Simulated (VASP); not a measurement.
Here is a VASP 6.6.1 calculation.

Contents of INCAR:

```
  PREC = Accurate
  ENCUT = 520
  EDIFF = 1E-6
  ISMEAR = 0
  SIGMA = 0.05
  LREAL = Auto
  LASPH = True
  NELM = 60
  ALGO = Normal
  ISIF = 2
  LWAVE = False
  LCHARG = True
  LDIPOL = True
  IDIPOL = 3
  DIPOL = 0.5 0.5 0.500
  GGA = PE
  IVDW = 12
  LELF = True
  LVHAR = True
  LVACPOTAV = True
  NBANDS = 66
```

File KPOINTS:

```
Automatic mesh
0
Gamma
  4 4 1
```

The input POSCAR:

```
Si
1.0
    7.6671877233      0.0000000000      0.0000000000
    0.0000000000      7.6671877233      0.0000000000
    0.0000000000      0.0000000000     23.7769005398
Si
24
Direct
    0.5000000000      0.2500000000      0.3574898245
    0.5000000000      0.7500000000      0.3574898245
    0.0000000000      0.2500000000      0.3574898245
    0.0000000000      0.7500000000      0.3574898245
    0.5000000000      0.5000000000      0.4144938947
    0.5000000000      0.0000000000      0.4144938947
    0.0000000000      0.5000000000      0.4144938947
    0.0000000000      0.0000000000      0.4144938947
    0.7500000000      0.5000000000      0.4714979649
    0.7500000000      0.0000000000      0.4714979649
    0.2500000000      0.5000000000      0.4714979649
    0.2500000000      0.0000000000      0.4714979649
    0.7500000000      0.7500000000      0.5282732412
    0.7500000000      0.2500000000      0.5282732412
    0.2500000000      0.7500000000      0.5282732412
    0.2500000000      0.2500000000      0.5282732412
    0.0000000000      0.7500000000      0.5856019703
    0.0000000000      0.2500000000      0.5856019703
    0.5000000000      0.7500000000      0.5856019703
    0.5000000000      0.2500000000      0.5856019703
    0.0000000000      0.0000000000      0.6419875586
    0.0000000000      0.5000000000      0.6419875586
    0.5000000000      0.0000000000      0.6419875586
    0.5000000000      0.5000000000      0.6419875586
```

Potentials or basis: VASP PAW PBE potentials, release 64 (Si).

Command:

```sh
$ cat potpaw_PBE.64/Si/POTCAR > POTCAR
$ mpirun -np 1 vasp_std > vasp.out
```

What does it give for the dispersion energy per atom?

-0.258 eV.

Predict the largest force.

0.129 eV/Å.

What does it give for the band gap on the k mesh?

Zero (bands 48 and 49 overlap by 0.46 eV).

Forces in eV/Å, atoms in the order of the input:
```
Si   0.000  0.000  0.094
Si   0.000  0.000  0.094
Si   0.000  0.000  0.094
Si   0.000  0.000  0.094
Si   0.000  0.000 -0.129
Si   0.000  0.000 -0.129
Si   0.000  0.000 -0.129
Si   0.000  0.000 -0.129
Si   0.000  0.000  0.039
Si   0.000  0.000  0.039
Si   0.000  0.000  0.039
Si   0.000  0.000  0.039
Si   0.000  0.000  0.005
Si   0.000  0.000  0.005
Si   0.000  0.000  0.005
Si   0.000  0.000  0.005
Si   0.000  0.000  0.003
Si   0.000  0.000  0.003
Si   0.000  0.000  0.003
Si   0.000  0.000  0.003
Si   0.000  0.000 -0.011
Si   0.000  0.000 -0.011
Si   0.000  0.000 -0.011
Si   0.000  0.000 -0.011
```

The PBE+D3(BJ) single point behind this (24 atoms in its input) took 59 min of wall time on one MPI rank of AMD EPYC 7R13 (Zen 3). The host was shared with other jobs, which can slow a run.
